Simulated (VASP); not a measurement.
Wanted: the native input for a VASP 6.6.1 run.

| Item | Value |
| --- | --- |
| Task | single point |
| Functional | PBE |
| Potentials or basis | VASP PAW PBE potentials, release 64 (Ir) |
| Cutoff | 400 eV |
| k mesh | 1 × 1 × 1 |
| Occupations | fermi-dirac, width 0.1 eV |
| Spin | collinear spin, ferromagnetic start |
| Starting moments | [3.5] μB |
| Dipole correction | no |
| Further INCAR settings | ALGO = Normal; EDIFF = 1e-06; NBANDS = 14 |

The structure of Ir lies in POSCAR:

```
Ir
1.0
    9.0000000000      0.0000000000      0.0000000000
    0.0000000000      9.1000000000      0.0000000000
    0.0000000000      0.0000000000      9.2000000000
Ir
1
Direct
    0.5000000000      0.5000000000      0.5000000000
```

One way to write it, as run:

INCAR

```
PREC     = Accurate       # precision mode
ENCUT    = 400            # plane-wave cutoff, eV
EDIFF    = 1E-6           # SCF threshold, eV
ISMEAR   = -1             # smearing method
SIGMA    = 0.1            # smearing width, eV
LREAL    = F              # projectors in reciprocal space
LASPH    = T              # aspherical terms in the spheres
NELM     = 200            # most SCF steps
ALGO     = Normal         # electronic algorithm
ISIF     = 2              # what is computed and relaxed
LWAVE    = F              # write WAVECAR
LCHARG   = F              # write CHGCAR
ISPIN    = 2              # spin polarisation
MAGMOM   = 3.5            # initial moments
LORBIT   = 11             # projections on sites
LMAXMIX  = 4              # l up to which the mixer works
GGA      = PE             # functional
NBANDS   = 14             # bands
GGA_COMPAT= F
```

KPOINTS

```
regular mesh
0
Gamma
  1 1 1
```

Potentials or basis: VASP PAW PBE potentials, release 64 (Ir).

Command:

```bash
$ cat potpaw_PBE.64/Ir/POTCAR > POTCAR
$ mpirun -np 1 vasp_gam > vasp.out
```

It gave:

```json
{
  "Gap between the frontier levels": "zero (filled and empty bands touch)",
  "Net moment": "3.00 μB per cell",
  "Site moments": "Ir +2.53 μB",
  "Valence electrons inside the program's atomic spheres": "Ir 7.40"
}
```

Caveat: spin-orbit coupling is left out, which moves the levels of the heavy elements.

It took 73 s on 1 thread of Intel(R) Xeon(R) Platinum 8375C CPU @ 2.90GHz (Ice Lake), on a shared host, peak memory 0.59 GiB.
